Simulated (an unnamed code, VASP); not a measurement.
# Ta12F: VASP beside the unnamed code

```xyz
13
Lattice="5.6341 0.0000 0.0000 -1.8780 5.3119 0.0000 0.0000 0.0000 21.4444" Properties=species:S:1:pos:R:3 pbc="T T T"
Ta    0.9390    1.3280    4.0000
Ta    0.0000    3.9839    4.0000
Ta    3.7561    1.3280    4.0000
Ta    2.8171    3.9839    4.0000
Ta    0.0000    0.0000    6.2223
Ta   -0.9390    2.6559    6.2223
Ta    2.8171    0.0000    6.2223
Ta    1.8780    2.6559    6.2223
Ta    0.9390    1.3280    8.4444
Ta    0.0000    3.9839    8.4444
Ta    3.7561    1.3280    8.4444
Ta    2.8171    3.9839    8.4444
F     1.2520    1.7706   11.2744
```

Alike in both runs: task single point; functional LDA; k mesh 5 × 5 × 1; occupations gaussian, width 0.1 eV; collinear spin.

```csv
,VASP,unnamed code
version,VASP 6.6.1,unnamed code
potentials or method,"VASP PAW LDA potentials, release 64 (Ta_pv, F)","scalar-relativistic, plane waves, PAW"
plane-wave cutoff (eV),520,420
valence electrons in the cell,139,163
```

|  | VASP | unnamed code | unnamed code less VASP |
| --- | --- | --- | --- |
| gap on the k mesh at the Fermi level (eV) | none | none | - |
| rms of the force components (eV/Å) | 0.590 | 0.586 | -0.0041 |
| net moment per atom (μB) | 0.00 | 0.00 | 0.000 |

The unnamed code warns that its potentials were made for another functional, while VASP's fit it. LDA's correlation is that of Perdew and Zunger in VASP and of Perdew and Wang (1992) in the unnamed code. Atom by atom the forces differ by 0.021 eV/Å (rms over components). A gap of «none» marks a metal or a gap that the smearing closes. VASP's potentials hold 139 valence electrons a cell and the unnamed code's 163, so a difference there can come from the potentials and not from the codes. The unnamed code's warnings: seeded moment not kept.

Spin-orbit coupling is off throughout.

Run times:

- unnamed code: 85 s of wall time on 2 threads of an Intel Xeon Platinum 8259CL (Skylake/Cascade Lake), started by `dft run input.yaml --threads 2 --pin off --max-ram 6144MiB --backend cpu --events-out ev --progress --plain --runs-dir out`.

Each run was timed once on a shared host, so it is rough. A run may also have computed things that aren't shown. The unnamed code was a development build. These times show the scale of the cost.
